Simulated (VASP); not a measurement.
# C (P-1) in VASP: notebook

The runs below take C through single point, with r2SCAN.

Everything below comes from runs of VASP 6.6.1. Logs are shortened: lines on timing, memory, paths and dates and some standing lists are left out, and cuts for length are marked.

**1. The cell of the first run**

The typed cell holds 2 atoms: a = 4.148 Å, b = 3.767 Å, c = 2.456 Å, α = 80.62°, β = 63.64°, γ = 35.74°.

**2. Single point, r2SCAN (atom 1 (C) moved by (-0.200, -0.100) A along [1 1 0] and z)**

Input file POSCAR:

```
C
1.0
    0.0000000000      2.1267565396      3.5617636613
    1.2279212041      0.0000000000      3.5617636613
    1.2279212041      2.1267565396      0.0000000000
C
2
Direct
    0.1770034888      0.7949205327      0.0899081064
    0.8332960723      0.1667039277      0.8332960723
```

Input file INCAR.step1:

```
SYSTEM = C
  PREC = Accurate
  ENCUT = 520
  ISMEAR = 0
  SIGMA = 0.05
  LREAL = .False.
  LASPH = .True.
  NELM = 100
  NBANDS = 11
  GGA = PE
  ALGO = Normal
  EDIFF = 1E-4
  LWAVE = .True.
  LCHARG = .False.
```

Input file INCAR.step2:

```
SYSTEM = C
  PREC = Accurate
  ENCUT = 520
  EDIFF = 1E-7
  ISMEAR = 0
  SIGMA = 0.05
  LREAL = .False.
  LASPH = .True.
  NELM = 100
  ALGO = Normal
  ISIF = 2
  LWAVE = .False.
  LCHARG = .False.
  METAGGA = R2SCAN
  LMIXTAU = .True.
  NBANDS = 11
  ISTART = 1
```

Input file KPOINTS:

```
regular mesh
0
Gamma
  14 14 14
  0 0 0
```

Potentials or basis: VASP PAW PBE potentials, release 64 (C).

Command:

```sh
$ cat potpaw_PBE.64/C/POTCAR > POTCAR
$ cp INCAR.step1 INCAR
$ mpirun -np 1 vasp_std > vasp.out
$ cp INCAR.step2 INCAR
$ mpirun -np 1 vasp_std > vasp.out
```

OUTCAR:

```text
SYSTEM = C
   PREC = Accurate
   ENCUT = 520
   EDIFF = 1E-7
   ISMEAR = 0
   LREAL = .False.
   LASPH = .True.
   NELM = 100
   ISIF = 2
   METAGGA = R2SCAN
   ISTART = 1

 ion  position               nearest neighbor table
   1  0.177  0.795  0.090-   2 1.29   2 1.38   2 1.61
   2  0.833  0.167  0.833-   1 1.29   1 1.38   1 1.61

  LATTYP: Found a face centered orthorhombic cell.
 ALAT       =     2.4558424082
 B/A-ratio  =     1.7319975683
 C/A-ratio  =     2.9006451305

  Lattice vectors:

 A1 = (   0.0000000000,   2.1267565396,   3.5617636613)
 A2 = (   1.2279212041,   0.0000000000,   3.5617636613)
 A3 = (   1.2279212041,   2.1267565396,   0.0000000000)

Analysis of symmetry for initial positions (statically):
=====================================================================
 Subroutine PRICEL returns:
 Original cell was already a primitive cell.

 Routine SETGRP: Setting up the symmetry group for a
 face centered orthorhombic supercell.

 Subroutine GETGRP returns: Found  2 space group operations
 (whereof  1 operations were pure point group operations)
 out of a pool of  8 trial point group operations.

The static configuration has the point symmetry C_1 .
 The point group associated with its full space group is S_2 .

Analysis of symmetry for dynamics (positions and initial velocities):
=====================================================================
 Subroutine PRICEL returns:
 Original cell was already a primitive cell.

 Routine SETGRP: Setting up the symmetry group for a
 face centered orthorhombic supercell.

 Subroutine GETGRP returns: Found  2 space group operations
 (whereof  1 operations were pure point group operations)
 out of a pool of  8 trial point group operations.

The dynamic configuration has the point symmetry C_1 .
 The point group associated with its full space group is S_2 .

 Subroutine INISYM returns: Found  2 space group operations
 (whereof  1 operations are pure point group operations),
 and found     1 'primitive' translations

----------------------------------------------------------------------------------------

                                     Primitive cell

  volume of cell :      18.6030

  direct lattice vectors                    reciprocal lattice vectors
     0.000000000  2.126756540  3.561763661    -0.407192252  0.235099783  0.140379893
     1.227921204  0.000000000  3.561763661     0.407192252 -0.235099783  0.140379893
     1.227921204  2.126756540  0.000000000     0.407192252  0.235099783 -0.140379893

  length of vectors
     4.148403760  3.767486014  2.455785793     0.490697414  0.490697414  0.490697414

  position of ions in fractional coordinates (direct lattice)
     0.177003489  0.794920533  0.089908106
     0.833296072  0.166703928  0.833296072

  ion indices of the primitive-cell ions
   primitive index   ion index
                 1           1
                 2           2

----------------------------------------------------------------------------------------

 KPOINTS: regular mesh

Automatic generation of k-mesh.
 Grid dimensions read from file:
 generate k-points for:   14   14   14

 Generating k-lattice:

  Cartesian coordinates                     Fractional coordinates (reciprocal lattice)
    -0.029085161  0.016792842  0.010027135     0.071428571  0.000000000  0.000000000
     0.029085161 -0.016792842  0.010027135     0.000000000  0.071428571  0.000000000
     0.029085161  0.016792842 -0.010027135     0.000000000  0.000000000  0.071428571

  Length of vectors
     0.035049815  0.035049815  0.035049815

  Shift w.r.t. Gamma in fractional coordinates (k-lattice)
     0.000000000  0.000000000  0.000000000

 Subroutine IBZKPT returns following result:
 ===========================================

 Found   1376 irreducible k-points:

 Following reciprocal coordinates:
            Coordinates               Weight
  0.000000  0.000000  0.000000      1.000000
  0.071429  0.000000 -0.000000      2.000000
 -0.071429 -0.071429 -0.071429      2.000000
 -0.000000  0.000000  0.071429      2.000000
  0.000000  0.071429  0.000000      2.000000
  0.142857 -0.000000 -0.000000      2.000000
[... 16 lines left out ...]
 -0.428571 -0.428571 -0.428571      2.000000
 -0.000000 -0.000000  0.428571      2.000000
 [... further k-points ...]
   k-points           NKPTS =   1376   k-points in BZ     NKDIM =   1376   number of bands    NBANDS=     11
   number of dos      NEDOS =    301   number of ions     NIONS =      2
   total plane-waves  NPLWV =  16128
   dimension x,y,z NGX =    32 NGY =   28 NGZ =   18
   dimension x,y,z NGXF=    64 NGYF=   56 NGZF=   36
   ions per type =               2
   NGX,Y,Z   is equivalent  to a cutoff of  12.82, 12.36, 12.19 a.u.
   NGXF,Y,Z  is equivalent  to a cutoff of  25.65, 24.71, 24.37 a.u.
 SYSTEM =  C
   PREC   = accura    normal or accurate (medium, high low for compatibility)
   ISTART =      1    job   : 0-new  1-cont  2-samecut
   ICHARG =      0    charge: 1-file 2-atom 10-const
   ISPIN  =      1    spin polarized calculation?
   LNONCOLLINEAR =      F non collinear calculations
   LSORBIT =      F    spin-orbit coupling
   LASPH  =      T    aspherical Exc in radial PAW
   ENCUT  =  520.0 eV  38.22 Ry    6.18 a.u.   7.71  7.01  4.57*2*pi/ulx,y,z
   NELM   =    100;   NELMIN=  2; NELMDL=  0     # of ELM steps
   EDIFF  = 0.1E-06   stopping-criterion for ELM
   LREAL  =      F    real-space projection
   EDIFFG = 0.1E-05   stopping-criterion for IOM
   NSW    =      0    number of steps for IOM
   IBRION =     -1    ionic relax: 0-MD 1-quasi-New 2-CG
   NFREE  =      0    steps in history (QN), initial steepest desc. (CG)
   ISIF   =      2    stress and relaxation
   ISYM   =      2    0-nonsym 1-usesym 2-fastsym
   POTIM  = 0.5000    time-step for ionic-motion
   TEBEG  =    0.0;   TEEND  =   0.0 temperature during run
   PSTRESS=    0.0 pullay stress
   NELECT =       8.0000    total number of electrons
   NUPDOWN=      -1.0000    fix difference up-down
   EMIN   =  10.00;   EMAX   =-10.00  energy-range for DOS
   EFERMI =   0.00;   METHOD = LEGACY
   ISMEAR =     0;   SIGMA  =   0.05  broadening in eV -4-tet -1-fermi 0-gaus
   EFERMI_NEDOS =   21; number of points for ismear=-14 and -15
   IALGO  =     38    algorithm
   IMIX   =      4    mixing-type and parameters
     AMIX     =   0.40;   BMIX     =  1.00
     AMIX_MAG =   1.60;   BMIX_MAG =  1.00
  volume/ion in A,a.u.               =       9.30        62.77
  Fermi-wavevector in a.u.,A,eV,Ry     =   1.235692  2.335120 20.775221  1.526936
  Thomas-Fermi vector in A             =   2.370331
   LORBIT       =      0    0 simple, 1 ext, 2 COOP (PROOUT), +10 PAW based schemes
   METAGGA = R2SCAN    functional components
   LHFCALC =     F    Hartree Fock is set to
   AEXX    =    0.0000 exact exchange contribution
   IVDW    =     0    specifies the selected vdW correction
   LEPSILON=     F    determine dielectric tensor
   LRPA    =     F    only Hartree local field effects (RPA)
 non-spin polarized calculation
 Gauss-broadening in eV      SIGMA  =   0.05
  energy-cutoff  :      520.00
  volume of cell :       18.60
 maximum number of plane-waves:       522
   NGX = 15   NGY = 13   NGZ =  9

 number of electron       8.0000000 magnetization

 Free energy of the ion-electron system (eV)
  ---------------------------------------------------
  ext. energy  EPLUGINS =         0.00000000
  ---------------------------------------------------
  free energy    TOTEN  =       -18.82678963 eV

  energy without entropy =      -18.82659585  energy(sigma->0) =      -18.82669274

 E-fermi :   4.0206     XC(G=0): -10.7058

 val. band max:        4.0143627017   @ k =  -0.1429   0.2857   0.4286
 cond. band min:       4.0206589430   @ k =  -0.0714   0.3571   0.3571
 fundamental gap:      0.0062962413
 Fermi energy:         4.0205818152

 k-point     1 :       0.0000    0.0000    0.0000
  band No.  band energies     occupation
      1     -16.8104      2.00000
      2      -3.2733      2.00000
      3      -1.9303      2.00000
      4       4.5080      0.00000
      5       7.9620      0.00000
      6       9.0195      0.00000
      7      16.5566      0.00000
      8      17.0021      0.00000
      9      17.8833      0.00000
     10      27.7868      0.00000
     11      28.3207      0.00000

 k-point     2 :       0.0714    0.0000   -0.0000
  band No.  band energies     occupation
      1     -16.6824      2.00000
      2      -3.1499      2.00000
      3      -2.2271      2.00000
      4       3.9635      1.89329
      5       8.1362      0.00000
      6       9.3039      0.00000
      7      16.4391      0.00000
      8      17.1154      0.00000
      9      17.9811      0.00000
     10      27.8423      0.00000
     11      28.2409      0.00000

 k-point     3 :      -0.0714   -0.0714   -0.0714
  band No.  band energies     occupation
      1     -16.6785      2.00000
      2      -3.1612      2.00000
      3      -2.0768      2.00000
      4       3.4636      2.00000
      5       8.0889      0.00000
      6       9.7791      0.00000
      7      16.6440      0.00000
      8      16.9403      0.00000
      9      18.0636      0.00000
     10      27.4047      0.00000
     11      28.2665      0.00000
[... 267 lines left out ...]
 k-point    23 :      -0.4286   -0.4286   -0.4286
  band No.  band energies     occupation
      1     -12.4984      2.00000
      2      -7.5203      2.00000
      3      -4.0243      2.00000
      4       0.0561      2.00000
      5       8.3233      0.00000
      6      11.3671      0.00000
      7      15.7844      0.00000
      8      19.1611      0.00000
      9      22.3542      0.00000
     10      24.4338      0.00000
     11      25.4827      0.00000

 k-point    24 :      -0.0000   -0.0000    0.4286
  band No.  band energies     occupation
      1     -12.4978      2.00000
      2      -7.5201      2.00000
      3      -4.0232      2.00000
      4      -0.0148      2.00000
      5       8.9097      0.00000
      6      11.3441      0.00000
      7      14.6609      0.00000
      8      19.1452      0.00000
      9      21.7225      0.00000
     10      25.7289      0.00000
     11      26.6267      0.00000

 [... further k-points ...]

------------------------ aborting loop because EDIFF is reached ----------------------------------------

  FORCE on cell =-STRESS in cart. coord.  units (eV):
  Direction    XX          YY          ZZ          XY          YZ          ZX
  --------------------------------------------------------------------------------------
  -------------------------------------------------------------------------------------
  Total        0.8316332      4.3210410     -0.1765844     -1.2974297     -0.7476880     -0.4862235
  in kB       71.6240763    372.1479228    -15.2082571   -111.7406138    -64.3943298    -41.8758047
  external PRESSURE =     142.8545807 kB  Pullay stress =       0.0000000 kB

 VOLUME and BASIS-vectors are now :
 -----------------------------------------------------------------------------
  energy-cutoff  :      520.00
  volume of cell :       18.60
      direct lattice vectors                 reciprocal lattice vectors
     0.000000000  2.126756540  3.561763661    -0.407192252  0.235099783  0.140379893
     1.227921204  0.000000000  3.561763661     0.407192252 -0.235099783  0.140379893
     1.227921204  2.126756540  0.000000000     0.407192252  0.235099783 -0.140379893

 POSITION                                       TOTAL-FORCE (eV/Angst)
 -----------------------------------------------------------------------------------
      1.08650      0.56766      3.46176         4.863015      7.439036      1.326681
      1.22792      3.54444      3.56176        -4.863015     -7.439036     -1.326681
 -----------------------------------------------------------------------------------
    total drift:                               -0.000002     -0.000002     -0.000002

  FREE ENERGIE OF THE ION-ELECTRON SYSTEM (eV)
  ---------------------------------------------------
  free  energy   TOTEN  =       -18.8267896338 eV

  energy  without entropy=      -18.8265958499  energy(sigma->0) =      -18.82669274
```

Wall time 29 min (1 thread of AMD EPYC 7R43 (Zen 3), shared host); peak memory 0.29 GiB.

What came out:

* Free energy: -18.8268 eV
* Pressure: 14.3 GPa
* Largest force: 8.986 eV/Å
* Band gap on the k mesh: zero (bands 4 and 5 overlap by 0.76 eV)

Forces on the atoms (eV/Å):
```
C    4.863  7.439  1.327
C   -4.863 -7.439 -1.327
```

Levels at points of the mesh, in eV from the Fermi level:
```tsv
k point	band 1	band 2	band 3	band 4	band 5	band 6	band 7	band 8	band 9
(0.00, 0.00, 0.00)	-20.83	-7.29	-5.95	0.49	3.94	5.00	12.54	12.98	13.86
(0.50, 0.00, 0.00)	-15.43	-14.28	-5.56	-2.18	1.22	6.30	13.23	13.66	19.77
(0.50, 0.50, 0.50)	-15.86	-12.42	-8.15	-3.63	3.80	7.31	13.61	13.80	17.98
(0.00, 0.00, 0.50)	-15.85	-12.42	-8.15	-3.72	4.35	7.30	11.76	14.22	17.75
(0.00, 0.50, 0.00)	-15.43	-14.28	-5.55	-2.34	1.54	6.27	12.27	13.94	20.03
(0.50, 0.50, 0.00)	-20.65	-8.76	-5.95	0.50	4.96	9.66	12.12	12.42	14.05
(0.50, 0.00, 0.50)	-15.22	-14.83	-5.40	-0.79	0.78	7.48	11.19	11.77	19.70
(0.00, 0.50, 0.50)	-15.13	-14.70	-5.43	-1.95	-0.26	7.27	14.41	17.14	19.03
```

Caveat: the cell differs from its parent crystal (atom 1 (C) moved by (-0.200, -0.100) A along [1 1 0] and z); the stress differs along the axes, from -2 to 37 GPa; the PAW data sets were made with another functional, which shifts forces and pressure a little.

**3. Single point, r2SCAN (atom 1 (C) moved by (-0.100, -0.200) A along [1 1 0] and z)**

Edit POSCAR of step 2 so:

```diff
@@ -8,3 +8,3 @@
 Direct
-    0.1770034888      0.7949205327      0.0899081064
+    0.1507967244      0.7930513186      0.1493630009
     0.8332960723      0.1667039277      0.8332960723
```

Input file INCAR.step1:

```
  ALGO = Normal
  EDIFF = 1E-4
  ENCUT = 520
  GGA = PE
  ISMEAR = 0
  LASPH = True
  LCHARG = False
  LREAL = False
  LWAVE = True
  NBANDS = 11
  NELM = 80
  PREC = Accurate
  SIGMA = 0.05
```

Input file INCAR.step2:

```
  ALGO = Normal
  EDIFF = 1E-6
  ENCUT = 520
  ISIF = 2
  ISMEAR = 0
  ISTART = 1
  LASPH = True
  LCHARG = True
  LELF = True
  LMIXTAU = True
  LREAL = False
  LVHAR = True
  LWAVE = False
  METAGGA = R2SCAN
  NBANDS = 11
  NELM = 80
  PREC = Accurate
  SIGMA = 0.05
```

Input file KPOINTS:

```
k-points
0
Gamma
  14 14 14
```

Potentials or basis: VASP PAW PBE potentials, release 64 (C).

Command:

```sh
$ cat potpaw_PBE.64/C/POTCAR > POTCAR
$ cp INCAR.step1 INCAR
$ mpirun -np 1 vasp_std > vasp.out
$ cp INCAR.step2 INCAR
$ mpirun -np 1 vasp_std > vasp.out
```

Wall time 26 min (1 thread of AMD EPYC 7R43 (Zen 3), shared host); peak memory 0.29 GiB.

The run converged. Its results:

```yaml
Free_energy: -19.2845 eV
Pressure: 2.3 GPa
Largest_force: 5.764 eV/Å
```

Forces on the atoms (eV/Å):
```
C    3.026  3.644  3.285
C   -3.026 -3.644 -3.285
```

Stress tensor (GPa, compression positive):
```
 1.00 -4.42 -5.21
-4.42 11.84 -6.22
-5.21 -6.22 -5.88
```

Caveat: the cell differs from its parent crystal (atom 1 (C) moved by (-0.100, -0.200) A along [1 1 0] and z); the stress differs along the axes, from -6 to 12 GPa; the PAW data sets were made with another functional, which shifts forces and pressure a little.

**4. Single point, r2SCAN (atom 1 (C) moved by (+0.100, -0.200) A along [1 1 0] and z)**

Edit POSCAR of step 3 so:

```diff
@@ -8,3 +8,3 @@
 Direct
-    0.1507967244      0.7930513186      0.1493630009
+    0.1264591740      0.8173888690      0.2401968115
     0.8332960723      0.1667039277      0.8332960723
```

Input file INCAR.step1:

```
SYSTEM = C
  ALGO = Normal
  EDIFF = 1E-4
  ENCUT = 520
  GGA = PE
  ISMEAR = 0
  LASPH = .True.
  LCHARG = .False.
  LREAL = .False.
  LWAVE = .True.
  NBANDS = 11
  NELM = 60
  PREC = Accurate
  SIGMA = 0.05
```

Input file INCAR.step2:

```
SYSTEM = C
  ALGO = Normal
  EDIFF = 1E-7
  ENCUT = 520
  ISIF = 2
  ISMEAR = 0
  ISTART = 1
  LASPH = .True.
  LCHARG = .False.
  LMIXTAU = .True.
  LREAL = .False.
  LWAVE = .False.
  METAGGA = R2SCAN
  NBANDS = 11
  NELM = 60
  PREC = Accurate
  SIGMA = 0.05
```

Input file KPOINTS:

```
k-points
0
Gamma
  14 14 14
  0 0 0
```

Command:

```sh
$ cat potpaw_PBE.64/C/POTCAR > POTCAR
$ cp INCAR.step1 INCAR
$ mpirun -np 1 vasp_std > vasp.out
$ cp INCAR.step2 INCAR
$ mpirun -np 1 vasp_std > vasp.out
```

It took 35 min on 1 thread of AMD EPYC 7R43 (Zen 3), shared host; peak memory 0.29 GiB.

The run converged. Its results:

- Free energy: -19.2536 eV
- Pressure: 3.0 GPa
- Largest force: 6.514 eV/Å

Forces on the atoms (eV/Å):
```
C   -4.289 -3.678  3.242
C    4.289  3.678 -3.242
```

Stress tensor (GPa, compression positive):
```
13.44  6.79  7.41
 6.79  1.51  6.47
 7.41  6.47 -6.04
```

Caveat: the cell differs from its parent crystal (atom 1 (C) moved by (+0.100, -0.200) A along [1 1 0] and z); the stress differs along the axes, from -6 to 13 GPa; the PAW data sets were made with another functional, which shifts forces and pressure a little.

**5. The runs side by side**

```csv
cell,pressure (GPa),largest force (eV/Å)
"as given, atomic positions A",14.3,8.99
"as given, atomic positions B",2.3,5.76
"as given, atomic positions C",3.0,6.51
```

Alike in all rows: task single point; level r2SCAN; potentials or basis VASP PAW PBE potentials, release 64 (C); no spin polarisation; k mesh 14 × 14 × 14; cutoff (eV) 520; smearing gaussian 0.05 eV.

Caveats: the PAW data sets were made with another functional, which shifts forces and pressure a little; the stress differs along the axes, from -2 to 37 GPa (at least some runs); the stress differs along the axes, from -6 to 12 GPa (at least some runs); the stress differs along the axes, from -6 to 13 GPa (at least some runs).

Absolute energies hang on the potentials; compare differences alone.
